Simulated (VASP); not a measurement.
# BN (P6_3mc) in VASP: single point with r2SCAN

Aim: the single point of BN with r2SCAN.

All numbers are computed with VASP 6.6.1; they aren't measurements. Logs are shortened: lines on timing, memory, paths and dates and some standing lists are left out, and cuts for length are marked.

### 1 The cell of the first run

Symmetry: P6_3mc, No. 186, hexagonal system. The conventional cell has a = 2.544 Å, b = 2.544 Å, c = 4.208 Å, α = 90.00°, β = 90.00°, γ = 120.00°. Within 2.1 Å of B (site symmetry 3m) lie 4 N at 1.56 to 1.58 Å. N (site symmetry 3m) has 4 B at 1.56 to 1.58 Å within 2.1 Å.

### 2 Single point, r2SCAN

POSCAR

```
BN
1.0
    2.5439715479      0.0000000000      0.0000000000
   -1.2719857739      2.2031439870      0.0000000000
    0.0000000000      0.0000000000      4.2077410470
B N
2 2
Direct
    0.3333333333      0.6666666667     -0.0002997577
    0.6666666667      0.3333333333      0.4997002423
    0.3333333333      0.6666666667      0.3742997577
    0.6666666667      0.3333333333      0.8742997577
```

INCAR.step1

```
  ALGO = Normal
  EDIFF = 1E-5
  ENCUT = 660
  GGA = PE
  GGA_COMPAT = False
  ISMEAR = 0
  LASPH = True
  LCHARG = False
  LREAL = False
  LWAVE = True
  NBANDS = 16
  NELM = 120
  PREC = Accurate
  SIGMA = 0.02
```

INCAR.step2

```
  ALGO = Normal
  EDIFF = 1E-6
  ENCUT = 660
  GGA_COMPAT = False
  ISIF = 2
  ISMEAR = 0
  ISTART = 1
  LASPH = True
  LCHARG = True
  LELF = True
  LMIXTAU = True
  LREAL = False
  LVHAR = True
  LWAVE = False
  METAGGA = R2SCAN
  NBANDS = 16
  NELM = 120
  PREC = Accurate
  SIGMA = 0.02
```

KPOINTS

```
k-points
0
Gamma
  12 12 6
```

Potentials or basis: VASP PAW PBE potentials, release 64 (B, N).

The run is started by

```
> cat potpaw_PBE.64/B/POTCAR potpaw_PBE.64/N/POTCAR > POTCAR
> cp INCAR.step1 INCAR
> mpirun -np 1 vasp_std > vasp.out
> cp INCAR.step2 INCAR
> mpirun -np 1 vasp_std > vasp.out
```

OUTCAR:

```text
EDIFF = 1E-6
   ENCUT = 660
   ISIF = 2
   ISMEAR = 0
   ISTART = 1
   LASPH = True
   LREAL = False
   METAGGA = R2SCAN
   NELM = 120
   PREC = Accurate

 ion  position               nearest neighbor table
   1  0.333  0.667  1.000-   4 1.56   4 1.56   4 1.56   3 1.58
   2  0.667  0.333  0.500-   3 1.56   3 1.56   3 1.56   4 1.58
   3  0.333  0.667  0.374-   2 1.56   2 1.56   2 1.56   1 1.58
   4  0.667  0.333  0.874-   1 1.56   1 1.56   1 1.56   2 1.58

  LATTYP: Found a hexagonal cell.
 ALAT       =     2.5439715479
 C/A-ratio  =     1.6540047590

  Lattice vectors:

 A1 = (   2.5439715479,   0.0000000000,   0.0000000000)
 A2 = (  -1.2719857739,   2.2031439870,   0.0000000000)
 A3 = (   0.0000000000,   0.0000000000,   4.2077410470)

Analysis of symmetry for initial positions (statically):
=====================================================================
 Subroutine PRICEL returns:
 Original cell was already a primitive cell.

 Routine SETGRP: Setting up the symmetry group for a
 hexagonal supercell.

 Subroutine GETGRP returns: Found 12 space group operations
 (whereof  6 operations were pure point group operations)
 out of a pool of 24 trial point group operations.

The static configuration has the point symmetry C_3v.
 The point group associated with its full space group is C_6v.

Analysis of symmetry for dynamics (positions and initial velocities):
=====================================================================
 Subroutine PRICEL returns:
 Original cell was already a primitive cell.

 Routine SETGRP: Setting up the symmetry group for a
 hexagonal supercell.

 Subroutine GETGRP returns: Found 12 space group operations
 (whereof  6 operations were pure point group operations)
 out of a pool of 24 trial point group operations.

The dynamic configuration has the point symmetry C_3v.
 The point group associated with its full space group is C_6v.

 Subroutine INISYM returns: Found 12 space group operations
 (whereof  6 operations are pure point group operations),
 and found     1 'primitive' translations

----------------------------------------------------------------------------------------

                                     Primitive cell

  volume of cell :      23.5833

  direct lattice vectors                    reciprocal lattice vectors
     2.543971548  0.000000000  0.000000000     0.393086157  0.226948399  0.000000000
    -1.271985774  2.203143987  0.000000000     0.000000000  0.453896797  0.000000000
     0.000000000  0.000000000  4.207741047     0.000000000  0.000000000  0.237657211

  length of vectors
     2.543971548  2.543971548  4.207741047     0.453896797  0.453896797  0.237657211

  position of ions in fractional coordinates (direct lattice)
     0.333333333  0.666666667  0.999700242
     0.666666667  0.333333333  0.499700242
     0.333333333  0.666666667  0.374299758
     0.666666667  0.333333333  0.874299758

  ion indices of the primitive-cell ions
   primitive index   ion index
                 1           1
                 2           2
                 3           3
                 4           4

----------------------------------------------------------------------------------------

 KPOINTS: k-points

Automatic generation of k-mesh.
 Grid dimensions read from file:
 generate k-points for:   12   12    6

 Generating k-lattice:

  Cartesian coordinates                     Fractional coordinates (reciprocal lattice)
     0.032757180  0.018912367  0.000000000     0.083333333  0.000000000  0.000000000
     0.000000000  0.037824733  0.000000000     0.000000000  0.083333333  0.000000000
     0.000000000  0.000000000  0.039609535     0.000000000  0.000000000  0.166666667

  Length of vectors
     0.037824733  0.037824733  0.039609535

  Shift w.r.t. Gamma in fractional coordinates (k-lattice)
     0.000000000  0.000000000  0.000000000

 Subroutine IBZKPT returns following result:
 ===========================================

 Found     76 irreducible k-points:

 Following reciprocal coordinates:
            Coordinates               Weight
  0.000000  0.000000  0.000000      1.000000
  0.083333  0.000000  0.000000      6.000000
  0.166667  0.000000  0.000000      6.000000
  0.250000 -0.000000  0.000000      6.000000
  0.333333  0.000000  0.000000      6.000000
  0.416667  0.000000  0.000000      6.000000
[... 16 lines left out ...]
  0.250000 -0.000000  0.166667     12.000000
  0.333333  0.000000  0.166667     12.000000
 [... further k-points ...]
   k-points           NKPTS =     76   k-points in BZ     NKDIM =     76   number of bands    NBANDS=     16
   number of dos      NEDOS =    301   number of ions     NIONS =      4
   total plane-waves  NPLWV =  20736
   dimension x,y,z NGX =    24 NGY =   24 NGZ =   36
   dimension x,y,z NGXF=    48 NGYF=   48 NGZF=   72
   ions per type =               2   2
   NGX,Y,Z   is equivalent  to a cutoff of  15.68, 15.68, 14.22 a.u.
   NGXF,Y,Z  is equivalent  to a cutoff of  31.37, 31.37, 28.45 a.u.
 SYSTEM =  unknown system
   PREC   = accura    normal or accurate (medium, high low for compatibility)
   ISTART =      1    job   : 0-new  1-cont  2-samecut
   ICHARG =      0    charge: 1-file 2-atom 10-const
   ISPIN  =      1    spin polarized calculation?
   LNONCOLLINEAR =      F non collinear calculations
   LSORBIT =      F    spin-orbit coupling
   LASPH  =      T    aspherical Exc in radial PAW
   ENCUT  =  660.0 eV  48.51 Ry    6.96 a.u.   5.33  5.33  8.81*2*pi/ulx,y,z
   NELM   =    120;   NELMIN=  2; NELMDL=  0     # of ELM steps
   EDIFF  = 0.1E-05   stopping-criterion for ELM
   LREAL  =      F    real-space projection
   EDIFFG = 0.1E-04   stopping-criterion for IOM
   NSW    =      0    number of steps for IOM
   IBRION =     -1    ionic relax: 0-MD 1-quasi-New 2-CG
   NFREE  =      0    steps in history (QN), initial steepest desc. (CG)
   ISIF   =      2    stress and relaxation
   ISYM   =      2    0-nonsym 1-usesym 2-fastsym
   POTIM  = 0.5000    time-step for ionic-motion
   TEBEG  =    0.0;   TEEND  =   0.0 temperature during run
   PSTRESS=    0.0 pullay stress
   NELECT =      16.0000    total number of electrons
   NUPDOWN=      -1.0000    fix difference up-down
   EMIN   =  10.00;   EMAX   =-10.00  energy-range for DOS
   EFERMI =   0.00;   METHOD = LEGACY
   ISMEAR =     0;   SIGMA  =   0.02  broadening in eV -4-tet -1-fermi 0-gaus
   EFERMI_NEDOS =   21; number of points for ismear=-14 and -15
   IALGO  =     38    algorithm
   IMIX   =      4    mixing-type and parameters
     AMIX     =   0.40;   BMIX     =  1.00
     AMIX_MAG =   1.60;   BMIX_MAG =  1.00
  volume/ion in A,a.u.               =       5.90        39.79
  Fermi-wavevector in a.u.,A,eV,Ry     =   1.438512  2.718393 28.154758  2.069316
  Thomas-Fermi vector in A             =   2.557470
   LORBIT       =      0    0 simple, 1 ext, 2 COOP (PROOUT), +10 PAW based schemes
   METAGGA = R2SCAN    functional components
   LHFCALC =     F    Hartree Fock is set to
   AEXX    =    0.0000 exact exchange contribution
   IVDW    =     0    specifies the selected vdW correction
   LEPSILON=     F    determine dielectric tensor
   LRPA    =     F    only Hartree local field effects (RPA)
 non-spin polarized calculation
 Gauss-broadening in eV      SIGMA  =   0.02
  energy-cutoff  :      660.00
  volume of cell :       23.58
 maximum number of plane-waves:       930
 NGX is ok and might be reduce to    24

 number of electron      16.0000001 magnetization

 Free energy of the ion-electron system (eV)
  ---------------------------------------------------
  ext. energy  EPLUGINS =         0.00000000
  ---------------------------------------------------
  free energy    TOTEN  =       -38.27252264 eV

  energy without entropy =      -38.27252264  energy(sigma->0) =      -38.27252264

 E-fermi :   7.6234     XC(G=0): -13.6451

 val. band max:        7.4256491901   @ k =   0.0000   0.0000   0.0000
 cond. band min:      13.1448893660   @ k =   0.3333   0.3333   0.0000
 fundamental gap:      5.7192401760
 Fermi energy:         7.6233724203

 k-point     1 :       0.0000    0.0000    0.0000
  band No.  band energies     occupation
      1     -14.0664      2.00000
      2      -9.8264      2.00000
      3      -3.9049      2.00000
      4       5.2153      2.00000
      5       5.2153      2.00000
      6       7.1550      2.00000
[... 8 lines left out ...]
     15      20.1929      0.00000
     16      24.8694      0.00000

 k-point     2 :       0.0833    0.0000    0.0000
  band No.  band energies     occupation
      1     -13.9097      2.00000
      2      -9.7067      2.00000
      3      -3.7493      2.00000
      4       4.4905      2.00000
      5       4.9212      2.00000
      6       6.8204      2.00000
[... 8 lines left out ...]
     15      20.6660      0.00000
     16      24.5956      0.00000

 k-point     3 :       0.1667    0.0000    0.0000
  band No.  band energies     occupation
      1     -13.4450      2.00000
      2      -9.3649      2.00000
      3      -3.2885      2.00000
      4       2.7507      2.00000
      5       4.2300      2.00000
      6       5.3315      2.00000
[... 8 lines left out ...]
     15      21.9006      0.00000
     16      23.7949      0.00000

 k-point     4 :       0.2500   -0.0000    0.0000
  band No.  band energies     occupation
      1     -12.6915      2.00000
      2      -8.8673      2.00000
      3      -2.5448      2.00000
      4       0.6963      2.00000
      5       3.4553      2.00000
      6       3.4724      2.00000
[... 8 lines left out ...]
     15      23.5057      0.00000
     16      23.9409      0.00000
[... 324 lines left out ...]
 k-point    22 :       0.1667    0.0000    0.1667
  band No.  band energies     occupation
      1     -13.2760      2.00000
      2      -9.8878      2.00000
      3      -2.4894      2.00000
      4       2.9031      2.00000
      5       4.3675      2.00000
      6       4.8710      2.00000
[... 8 lines left out ...]
     15      21.5627      0.00000
     16      23.8173      0.00000

 k-point    23 :       0.2500   -0.0000    0.1667
  band No.  band energies     occupation
      1     -12.5279      2.00000
      2      -9.3312      2.00000
      3      -1.8998      2.00000
      4       0.9292      2.00000
      5       3.0215      2.00000
      6       3.6004      2.00000
[... 8 lines left out ...]
     15      23.1433      0.00000
     16      24.0378      0.00000

 k-point    24 :       0.3333    0.0000    0.1667
  band No.  band energies     occupation
      1     -11.5428      2.00000
      2      -8.7386      2.00000
      3      -1.7573      2.00000
      4      -0.2399      2.00000
      5       1.1613      2.00000
      6       2.9526      2.00000
[... 8 lines left out ...]
     15      24.6506      0.00000
     16      24.9248      0.00000

 [... further k-points ...]

------------------------ aborting loop because EDIFF is reached ----------------------------------------

  FORCE on cell =-STRESS in cart. coord.  units (eV):
  Direction    XX          YY          ZZ          XY          YZ          ZX
  --------------------------------------------------------------------------------------
  -------------------------------------------------------------------------------------
  Total        0.1728995      0.1728995      0.1745887      0.0000000      0.0000000     -0.0000000
  in kB       11.7462758     11.7462758     11.8610344      0.0000000      0.0000000     -0.0000000
  external PRESSURE =      11.7845287 kB  Pullay stress =       0.0000000 kB

 VOLUME and BASIS-vectors are now :
 -----------------------------------------------------------------------------
  energy-cutoff  :      660.00
  volume of cell :       23.58
      direct lattice vectors                 reciprocal lattice vectors
     2.543971548  0.000000000  0.000000000     0.393086157  0.226948399  0.000000000
    -1.271985774  2.203143987  0.000000000     0.000000000  0.453896797  0.000000000
     0.000000000  0.000000000  4.207741047     0.000000000  0.000000000  0.237657211

 POSITION                                       TOTAL-FORCE (eV/Angst)
 -----------------------------------------------------------------------------------
     -0.00000      1.46876      4.20648         0.000000     -0.000000      0.003218
      1.27199      0.73438      2.10261         0.000000      0.000000      0.003218
     -0.00000      1.46876      1.57496        -0.000000      0.000000     -0.003218
      1.27199      0.73438      3.67883         0.000000      0.000000     -0.003218
 -----------------------------------------------------------------------------------
    total drift:                               -0.000000      0.000000      0.000614

  FREE ENERGIE OF THE ION-ELECTRON SYSTEM (eV)
  ---------------------------------------------------
  free  energy   TOTEN  =       -38.2725226371 eV

  energy  without entropy=      -38.2725226371  energy(sigma->0) =      -38.27252264
```

It took 71 s on 1 thread of Intel Xeon 8481C, shared host; peak memory 0.18 GiB.

Results:

```yaml
Free_energy: -38.2725 eV
Pressure: 1.2 GPa
Largest_force: 0.003 eV/Å
Band_gap_on_the_k_mesh: 5.72 eV (least direct gap 8.98 eV)
```

Forces in eV/Å, atoms in the order of the input:
```
B    0.000  0.000  0.003
B    0.000  0.000  0.003
N    0.000  0.000 -0.003
N    0.000  0.000 -0.003
```

Levels at points of the mesh, in eV from the valence-band top:
```tsv
k point	band 5	band 6	band 7	band 8	band 9	band 10	band 11	band 12
(0.00, 0.00, 0.00)	-2.21	-0.27	0.00	0.00	9.08	9.08	9.31	10.22
(0.50, 0.00, 0.00)	-7.21	-5.19	-4.53	-2.20	7.30	8.60	11.38	12.23
(0.00, 0.00, 0.50)	-1.22	-1.22	-1.22	-1.22	10.25	10.25	10.69	10.69
(0.50, 0.00, 0.50)	-3.92	-3.92	-3.73	-3.73	7.20	7.20	10.72	10.72
```

Caveat: the PAW data sets were made with another functional, which shifts forces and pressure a little. A k mesh can miss the band edges.
